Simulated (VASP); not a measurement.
Write the native input for VASP 6.6.1 that does the following.

* Task: single point
* Functional: PBE
* Potentials or basis: VASP PAW PBE potentials, release 64 (Mg, Zn, Te)
* Cutoff: 600 eV
* k mesh: 3 × 3 × 1
* Occupations: gaussian, width 0.1 eV
* Spin: no spin polarisation
* Dipole correction: no
* Further INCAR settings: ALGO = Normal; EDIFF = 1e-06; NBANDS = 56

The structure of MgZn2Te3 lies in POSCAR:

```
MgZn2Te3
1.0
    4.4790132796     -0.0082052852      0.0010536230
   -2.2467716740      3.8807541027      0.0010764259
    0.0042937971      0.0027719518     21.7405292500
Mg Zn Te
2 4 6
Direct
    0.3331146253      0.6705627375      0.0015112750
    0.6687140465      0.3327132560      0.5017711339
    0.3279665565      0.6673982408      0.3328117567
    0.3360012485      0.6681616857      0.6707520297
    0.6625423409      0.3285531565      0.1709226823
    0.6715229547      0.3330040154      0.8324671858
    0.3298034752      0.6621064272      0.1310563953
    0.3360479968      0.6662785569      0.4555671315
    0.3385525818      0.6663008785      0.7932932355
    0.6609705226      0.3335100977      0.2936492564
    0.6685571448      0.3344176080      0.6311026326
    0.6662065065      0.3369933398      0.9550972854
```

The input as run:

INCAR

```
ALGO     = Normal         # electronic algorithm
EDIFF    = 1E-6           # SCF threshold, eV
ENCUT    = 600            # plane-wave cutoff, eV
GGA      = PE             # functional
GGA_COMPAT= F            
ISIF     = 2              # what is computed and relaxed
ISMEAR   = 0              # smearing method
LASPH    = T              # aspherical terms in the spheres
LCHARG   = T              # write CHGCAR
LELF     = T              # ELF
LREAL    = F              # projectors in reciprocal space
LVHAR    = T            
LWAVE    = F              # write WAVECAR
NBANDS   = 56             # bands
NELM     = 120            # most SCF steps
PREC     = Accurate       # precision mode
SIGMA    = 0.1            # smearing width, eV
```

KPOINTS

```
k-points
0
Gamma
  3 3 1
```

Potentials or basis: VASP PAW PBE potentials, release 64 (Mg, Zn, Te).

Launch:

```sh
$ cat potpaw_PBE.64/Mg/POTCAR potpaw_PBE.64/Zn/POTCAR potpaw_PBE.64/Te/POTCAR > POTCAR
$ mpirun -np 1 vasp_std > vasp.out
```

It gave:

| Quantity | Value |
| --- | --- |
| Pressure | 0.2 GPa |
| Largest force | 0.029 eV/Å |
| Band gap on the k mesh | 1.19 eV |

Caveat: the k points lie up to 0.54 Å⁻¹ apart; spin-orbit coupling is left out, which moves the levels of the heavy elements.

It took 6.8 min on 1 thread of AMD EPYC 9755 128-Core Processor, on a shared host, peak memory 0.54 GiB.
